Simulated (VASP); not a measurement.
# NiO in VASP: further runs, part 2 of 2

VASP 6.6.1. Earlier steps stand in the parts before.

## (3) Electric field gradients, LDA, collinear spin, ferromagnetic start (equal xx and yy strain of +3 %)

Input file INCAR:

```
SYSTEM = NiO
PREC = Accurate
ENCUT = 520
EDIFF = 1E-8
ISMEAR = -1
SIGMA = 0.03
LREAL = .FALSE.
LASPH = .TRUE.
NELM = 200
ALGO = Normal
ISIF = 2
LWAVE = .FALSE.
LCHARG = .FALSE.
ISPIN = 2
MAGMOM = 1.5 0
LORBIT = 11
LMAXMIX = 4
GGA = CA
LEFG = .TRUE.
NBANDS = 19
GGA_COMPAT = .FALSE.
```

Input file KPOINTS:

```
regular mesh
0
G
  17 17 17
  0 0 0
```

Input file POSCAR:

```
NiO
1.0
    0.0000000000      2.1540493000      2.0913100000
    2.1540493000      0.0000000000      2.0913100000
    2.1540493000      2.1540493000      0.0000000000
Ni O
1 1
Direct
    0.0000000000      0.0000000000      0.0000000000
    0.5000000000      0.5000000000      0.5000000000
```

Potentials or basis: VASP PAW LDA potentials, release 64 (Ni, O).

On the command line:

```console
cat potpaw_LDA.64/Ni/POTCAR potpaw_LDA.64/O/POTCAR > POTCAR
mpirun -np 1 vasp_std > vasp.out
```

OUTCAR:

```text
SYSTEM = NiO
   PREC = Accurate
   ENCUT = 520
   EDIFF = 1E-8
   ISMEAR = -1
   LREAL = .FALSE.
   LASPH = .TRUE.
   NELM = 200
   ISIF = 2
   ISPIN = 2
   LORBIT = 11
   GGA = CA

 ion  position               nearest neighbor table
   1  0.000  0.000  0.000-   2 2.09   2 2.09   2 2.15   2 2.15   2 2.15   2 2.15
   2  0.500  0.500  0.500-   1 2.09   1 2.09   1 2.15   1 2.15   1 2.15   1 2.15

  LATTYP: Found a body centered tetragonal cell.
 ALAT       =     3.0462857341
 C/A-ratio  =     1.3730228761

  Lattice vectors:

 A1 = (   0.0000000000,  -2.1540493000,  -2.0913100000)
 A2 = (   0.0000000000,   2.1540493000,  -2.0913100000)
 A3 = (   2.1540493000,   0.0000000000,   2.0913100000)

Analysis of symmetry for initial positions (statically):
=====================================================================
 Subroutine PRICEL returns:
 Original cell was already a primitive cell.

 Routine SETGRP: Setting up the symmetry group for a
 body centered tetragonal supercell.

 Subroutine GETGRP returns: Found 16 space group operations
 (whereof 16 operations were pure point group operations)
 out of a pool of 16 trial point group operations.

The static configuration has the point symmetry D_4h.

Analysis of symmetry for dynamics (positions and initial velocities):
=====================================================================
 Subroutine PRICEL returns:
 Original cell was already a primitive cell.

 Routine SETGRP: Setting up the symmetry group for a
 body centered tetragonal supercell.

 Subroutine GETGRP returns: Found 16 space group operations
 (whereof 16 operations were pure point group operations)
 out of a pool of 16 trial point group operations.

The dynamic configuration has the point symmetry D_4h.

Analysis of structural, dynamic, and magnetic symmetry:
=====================================================================
 Subroutine PRICEL returns:
 Original cell was already a primitive cell.

 Routine SETGRP: Setting up the symmetry group for a
 body centered tetragonal supercell.

 Subroutine GETGRP returns: Found 16 space group operations
 (whereof 16 operations were pure point group operations)
 out of a pool of 16 trial point group operations.

The overall configuration has the point symmetry D_4h.

 Subroutine INISYM returns: Found 16 space group operations
 (whereof 16 operations are pure point group operations),
 and found     1 'primitive' translations

----------------------------------------------------------------------------------------

                                     Primitive cell

  volume of cell :      19.4071

  direct lattice vectors                    reciprocal lattice vectors
     0.000000000  2.154049300  2.091310000    -0.232120964  0.232120964  0.239084593
     2.154049300  0.000000000  2.091310000     0.232120964 -0.232120964  0.239084593
     2.154049300  2.154049300  0.000000000     0.232120964  0.232120964 -0.239084593

  length of vectors
     3.002250140  3.002250140  3.046285734     0.406105561  0.406105561  0.406105561

  position of ions in fractional coordinates (direct lattice)
     0.000000000  0.000000000  0.000000000
[... 108 lines left out ...]
   LRPA    =     F    only Hartree local field effects (RPA)
 spin polarized calculation
  energy-cutoff  :      520.00
  volume of cell :       19.41
 maximum number of plane-waves:       536
   NGX = 11   NGY = 11   NGZ = 11

 number of electron      16.0000007 magnetization       0.0631890

 Free energy of the ion-electron system (eV)
  ---------------------------------------------------
  ext. energy  EPLUGINS =         0.00000000
  ---------------------------------------------------
  free energy    TOTEN  =       -13.09608198 eV

  energy without entropy =      -13.08966775  energy(sigma->0) =      -13.09287487

 E-fermi :   6.5343     XC(G=0): -12.8082

 val. band max:        6.5321527390   @ k =  -0.4118   0.2353   0.0000
 cond. band min:       6.5348218081   @ k =  -0.2941   0.0000   0.1176
 fundamental gap:      0.0026690692
 Fermi energy:         6.5343361149

 spin component 1

 k-point     1 :       0.0000    0.0000    0.0000
  band No.  band energies     occupation
      1     -12.9958      1.00000
      2       3.6537      1.00000
      3       3.7739      1.00000
      4       3.7739      1.00000
      5       4.8962      1.00000
      6       4.8962      1.00000
[... 517 lines left out ...]
     18      34.1569      0.00000
     19      34.4041      0.00000

 [... further k-points ...]

 spin component 2

 k-point     1 :       0.0000    0.0000    0.0000
  band No.  band energies     occupation
      1     -12.9814      1.00000
      2       3.6692      1.00000
      3       3.7910      1.00000
      4       3.7910      1.00000
      5       4.9311      1.00000
      6       4.9311      1.00000
[... 517 lines left out ...]
     18      34.1746      0.00000
     19      34.4235      0.00000

 [... further k-points ...]

------------------------ aborting loop because EDIFF is reached ----------------------------------------

  FORCE on cell =-STRESS in cart. coord.  units (eV):
  Direction    XX          YY          ZZ          XY          YZ          ZX
  --------------------------------------------------------------------------------------
  -------------------------------------------------------------------------------------
  Total       -3.5215076     -3.5215076     -3.4592046      0.0000000     -0.0000000      0.0000000
  in kB     -290.7230918   -290.7230918   -285.5795721      0.0000000     -0.0000000      0.0000000
  external PRESSURE =    -289.0085852 kB  Pullay stress =       0.0000000 kB

 VOLUME and BASIS-vectors are now :
 -----------------------------------------------------------------------------
  energy-cutoff  :      520.00
  volume of cell :       19.41
      direct lattice vectors                 reciprocal lattice vectors
     0.000000000  2.154049300  2.091310000    -0.232120964  0.232120964  0.239084593
     2.154049300  0.000000000  2.091310000     0.232120964 -0.232120964  0.239084593
     2.154049300  2.154049300  0.000000000     0.232120964  0.232120964 -0.239084593

 POSITION                                       TOTAL-FORCE (eV/Angst)
 -----------------------------------------------------------------------------------
      0.00000      0.00000      0.00000        -0.000000      0.000000     -0.000000
      2.15405      2.15405      2.09131         0.000000     -0.000000      0.000000
 -----------------------------------------------------------------------------------
    total drift:                                0.000000     -0.000000     -0.000000

  FREE ENERGIE OF THE ION-ELECTRON SYSTEM (eV)
  ---------------------------------------------------
  free  energy   TOTEN  =       -13.0960819769 eV

  energy  without entropy=      -13.0896677541  energy(sigma->0) =      -13.09287487

 Electric field gradients (V/A^2)
---------------------------------------------------------------------
 ion       V_xx      V_yy      V_zz      V_xy      V_xz      V_yz
---------------------------------------------------------------------
   1      -1.962    -1.962     3.924    -0.000    -0.003    -0.003
   2      -1.828    -1.828     3.656    -0.001    -0.003    -0.003
---------------------------------------------------------------------

 Electric field gradients after diagonalization (V/A^2)
 (convention: |V_zz| > |V_xx| > |V_yy|)
----------------------------------------------------------------------
 ion       V_xx      V_yy      V_zz     asymmetry (V_yy - V_xx)/ V_zz
----------------------------------------------------------------------
   1      -1.962    -1.962     3.924       0.000
   2      -1.829    -1.827     3.656       0.001
----------------------------------------------------------------------

           NMR quadrupolar parameters

 Cq : quadrupolar parameter    Cq=e*Q*V_zz/h
 eta: asymmetry parameters     (V_yy - V_xx)/ V_zz
 Q  : nuclear electric quadrupole moment in mb (millibarn)
----------------------------------------------------------------------
 ion       Cq(MHz)       eta       Q (mb)
----------------------------------------------------------------------
   1       0.009       0.000       1.000
   2       0.009       0.001       1.000
----------------------------------------------------------------------

 total charge

# of ion       s       p       d       tot
------------------------------------------
    1        0.310   0.348   8.322   8.981
    2        1.563   3.299   0.000   4.862
--------------------------------------------------
tot          1.873   3.647   8.322  13.842

 magnetization (x)

# of ion       s       p       d       tot
------------------------------------------
    1        0.001   0.001   0.051   0.052
    2        0.001   0.008   0.000   0.009
--------------------------------------------------
tot          0.001   0.009   0.051   0.061
```

Wall time 6.4 min (1 thread of AMD EPYC 7R13, shared host); peak memory 0.32 GiB.

What came out:

| Item | Value |
| --- | --- |
| Free energy | -13.0961 eV |
| Pressure | -28.9 GPa |
| Net moment | 0.06 μB per cell |
| Site moments | Ni +0.05; O +0.01 μB |
| Largest electric field gradient by atom | Ni +3.9; O +3.7 V/Å² |
| Valence electrons inside the program's atomic spheres | Ni 8.98; O 4.86 |

Stress tensor (GPa, compression positive):
```
-29.07   0.00   0.00
  0.00 -29.07   0.00
  0.00   0.00 -28.56
```

Levels at points of the mesh, in eV from the Fermi level:
Spin up:
| k point | band 4 | band 5 | band 6 | band 7 | band 8 | band 9 | band 10 | band 11 | band 12 | band 13 |
| --- | --- | --- | --- | --- | --- | --- | --- | --- | --- | --- |
| (0.00, 0.00, 0.00) | -2.76 | -1.64 | -1.64 | -1.50 | -1.49 | -1.47 | 1.43 | 17.63 | 18.60 | 18.60 |
Spin down:
| k point | band 6 | band 7 | band 8 | band 9 | band 10 | band 11 |
| --- | --- | --- | --- | --- | --- | --- |
| (0.00, 0.00, 0.00) | -1.60 | -1.46 | -1.42 | -1.40 | 1.44 | 17.63 |

Electric field gradients, principal values (V/Å²):
```tsv
atom	least	middle	greatest (by size)
1 Ni	-1.962	-1.962	3.924
2 O	-1.827	-1.829	3.656
```

Caveat: the cell differs from its parent crystal (equal xx and yy strain of +3 %); the cell stands under tension; without QUAD_EFG the Cq values of the log hold for a quadrupole moment of 1 mb, not for the nuclei; semilocal functionals often make such compounds metallic where correlation or magnetic order opens a gap, which also shifts bond lengths.
